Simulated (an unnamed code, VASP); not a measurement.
# CdF2 in VASP and in the unnamed code

```
Cd F
1.0
     0.00000    2.69418    2.69418
     2.69418    0.00000    2.69418
     2.69418    2.69418    0.00000
Cd F
1 2
Cartesian
  0.0000 0.0000 0.0000
  1.3471 1.3471 1.3471
  4.0413 4.0413 4.0413
```

Alike in both runs: task single point; functional r2SCAN; k mesh 6 × 6 × 6; no spin polarisation.

|  | VASP | unnamed code |
| --- | --- | --- |
| version | VASP 6.6.1 | unnamed code |
| potentials or method | VASP PAW PBE potentials, release 64 (Cd, F) | plane waves |
| plane-wave cutoff (eV) | 660 | 500 |
| occupations | gaussian, width 0.01 eV | fixed |
| valence electrons in the cell | 26 | 34 |

The unnamed code gave:

* gap on the k mesh at the Fermi level (eV): 3.81
* pressure (GPa): 0.0

**Question.** Which values does VASP return?

**Answer.** gap on the k mesh at the Fermi level (eV): 3.77; pressure (GPa): 0.7.

VASP's potentials were made for PBE, not for r2SCAN. VASP's potentials hold 26 valence electrons a cell and the unnamed code's 34, so a difference there can come from the potentials and not from the codes.

Run times:

|  | VASP | unnamed code |
| --- | --- | --- |
| wall time | not given | 1.6 s |
| run on | 1 core | 4 threads |
| processor | Intel Xeon 8259CL | Arm Neoverse N1 |
| launch command | `mpirun -np 1 vasp_std > vasp.out` | `dft run input.yaml --threads 4 --pin off --max-ram 3686MiB --backend cpu --events-out ev --progress --plain --runs-dir out` |

Each time is that of a single run on a host shared with other jobs, which can slow it. A run may also have computed things that aren't shown. The unnamed code was a development build. These times show the scale of the cost.
